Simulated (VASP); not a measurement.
Input of a VASP 6.6.1 run:

The input INCAR:

```
SYSTEM = Si
PREC = Accurate
ENCUT = 500
EDIFF = 1E-7
ISMEAR = 0
SIGMA = 0.1
LREAL = .False.
LASPH = .True.
NELM = 120
ALGO = Normal
ISIF = 3
LWAVE = .False.
LCHARG = .False.
GGA = CA
IBRION = 2
NSW = 100
EDIFFG = -0.005
GGA_COMPAT = .False.
NELMIN = 4
```

File KPOINTS:

```
regular mesh
0
Gamma
  20 20 20
  0 0 0
```

File POSCAR:

```
Si
1.0
   -1.6269149300      1.6269149300      1.3203298500
    1.6269149300     -1.6269149300      1.3203298500
    1.6269149300      1.6269149300     -1.3203298500
Si
1
Direct
    0.0000000000      0.0000000000      0.0000000000
```

Potentials or basis: VASP PAW LDA potentials, release 64 (Si).

Command:

```sh
$ cat potpaw_LDA.64/Si/POTCAR > POTCAR
$ mpirun -np 1 vasp_std > vasp.out
```

Q: What does it give for the band gap on the k mesh?

A: Zero (bands 2 and 3 overlap by 13.17 eV).

Q: Estimate the relaxed cell.

A: a = 2.657 Å, b = 2.657 Å, c = 2.657 Å, α = 103.97°, β = 103.97°, γ = 121.15°.

Step by step:
| step | energy change (eV) | largest force (eV/Å) | pressure (GPa) | volume (Å³) |
| --- | --- | --- | --- | --- |
| 1 | 0.0000 | 0.0000 | -0.18 | 13.98 |
| 2 | -0.0001 | 0.0000 | 0.06 | 13.95 |
| 3 | -0.0001 | 0.0000 | 0.24 | 13.92 |
| 4 | -0.0002 | 0.0000 | 0.18 | 13.94 |
| 5 | -0.0004 | 0.0000 | 0.00 | 13.97 |
| 6 | 0.0006 | 0.0000 | -0.22 | 14.04 |
| 7 | -0.0004 | 0.0000 | -0.05 | 13.98 |
| 8 | -0.0004 | 0.0000 | -0.06 | 13.98 |
| 9 | -0.0004 | 0.0000 | -0.06 | 13.98 |
| 10 | -0.0004 | 0.0000 | 0.03 | 13.97 |
| 11 | -0.0004 | 0.0000 | -0.03 | 13.98 |

Cost: the LDA cell relaxation behind this needed 2.7 min of wall time on one MPI rank of Intel Xeon (Emerald Rapids). The host was shared with other jobs.
